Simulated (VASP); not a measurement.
Wanted: the native input for a VASP 6.6.1 run.

* Task: single point
* Functional: r2SCAN
* Potentials or basis: VASP PAW PBE potentials, release 64 (Sr_sv, O)
* Cutoff: 660 eV
* k mesh: 8 × 8 × 8
* Occupations: gaussian, width 0.02 eV
* Spin: no spin polarisation
* Dipole correction: no
* Further INCAR settings: ALGO = Normal; EDIFF = 1e-06; NBANDS = 15

Crystal: SrO.

```
Sr O
1.0
     0.00000    2.59737    2.59737
     2.59737    0.00000    2.59737
     2.59737    2.59737    0.00000
Sr O
1 1
Direct
  0.00000 0.00000 0.00000
  0.50000 0.50000 0.50000
```

These files were run (other wordings do the same):

POSCAR

```
SrO
1.0
    0.0000000000      2.5973742693      2.5973742693
    2.5973742693      0.0000000000      2.5973742693
    2.5973742693      2.5973742693      0.0000000000
Sr O
1 1
Direct
    0.0000000000      0.0000000000      0.0000000000
    0.5000000000      0.5000000000      0.5000000000
```

INCAR.step1

```
PREC = Accurate
ENCUT = 660
ISMEAR = 0
SIGMA = 0.02
LREAL = F
LASPH = T
NELM = 120
NBANDS = 15
GGA = PE
ALGO = Normal
EDIFF = 1E-5
LWAVE = T
LCHARG = F
GGA_COMPAT = F
```

INCAR.step2

```
PREC = Accurate
ENCUT = 660
EDIFF = 1E-6
ISMEAR = 0
SIGMA = 0.02
LREAL = F
LASPH = T
NELM = 120
ALGO = Normal
ISIF = 2
LWAVE = F
LCHARG = F
METAGGA = R2SCAN
LMIXTAU = T
NBANDS = 15
ISTART = 1
GGA_COMPAT = F
```

KPOINTS

```
Automatic mesh
0
Gamma
  8 8 8
```

Potentials or basis: VASP PAW PBE potentials, release 64 (Sr_sv, O).

The run is started by

```sh
$ cat potpaw_PBE.64/Sr_sv/POTCAR potpaw_PBE.64/O/POTCAR > POTCAR
$ cp INCAR.step1 INCAR
$ mpirun -np 1 vasp_std > vasp.out
$ cp INCAR.step2 INCAR
$ mpirun -np 1 vasp_std > vasp.out
```

It gave:

| Property | Result |
| --- | --- |
| Pressure | -1.4 GPa |
| Band gap on the k mesh | 3.76 eV (least direct gap 3.86 eV) |

Caveat: the PAW data sets were made with another functional, which shifts forces and pressure a little.

Run time: 63 s on 1 thread of Intel Xeon 8481C, with other jobs on the host, peak memory 0.2 GiB.
